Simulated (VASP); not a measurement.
A run of VASP 6.6.1 is set up as follows.

File INCAR:

```
SYSTEM = ZnS
PREC = Accurate
ENCUT = 600
EDIFF = 1E-8
ISMEAR = 0
SIGMA = 0.01
LREAL = .False.
LASPH = .True.
NELM = 100
ALGO = Normal
ISIF = 3
LWAVE = .False.
LCHARG = .False.
GGA = PE
NBANDS = 16
IBRION = 6
NFREE = 2
POTIM = 0.015
NSW = 1
```

The input KPOINTS:

```
Automatic mesh
0
Gamma
  7 7 7
  0 0 0
```

Contents of POSCAR:

```
ZnS
1.0
    0.0000000000      2.7020000000      2.7020000000
    2.7020000000      0.0000000000      2.7020000000
    2.7020000000      2.7020000000      0.0000000000
Zn S
1 1
Direct
    0.7500000000      0.7500000000      0.7500000000
    0.0000000000      0.0000000000      0.0000000000
```

Potentials or basis: VASP PAW PBE potentials, release 64 (Zn, S).

Launch:

```console
$ cat potpaw_PBE.64/Zn/POTCAR potpaw_PBE.64/S/POTCAR > POTCAR
$ mpirun -np 1 vasp_std > vasp.out
```

What does it give for the elastic constants C11, C12, C44?

104, 64, 47 GPa.

Predict the Voigt bulk modulus.

77 GPa.

Predict the highest phonon frequency at Γ, LO-TO splitting left out.

271 cm⁻¹.

Phonon frequencies in cm⁻¹ (negative: imaginary):
```tsv
q point	frequencies
(0.000, 0.000, 0.000)	0 0 0 271 271 271
```

Note on the elastic constants: the cell is under a pressure of 1.8 GPa, the mean of the first three numbers on OUTCAR's first "in kB" line. By the convention of its IBRION = 6 tables, VASP leaves the pressure out of the nine constants of the upper-left block (C11, C12, …, C33). The slopes of stress against strain, which give the moduli and decide stability, include it. So 1.8 GPa was added to those nine, and the others, such as C44, are unchanged. That makes C11 104 GPa in place of 102, and the Voigt bulk modulus 77 GPa in place of 75.

Caveat: the cell is under stress, which shifts elastic constants.

Timing: the PBE elastic-constant run behind this (2 atoms in its input) took 8.8 min of wall time on one MPI rank of Intel Xeon Platinum 8259CL (Skylake/Cascade Lake). The host was shared with other jobs, which can slow a run.
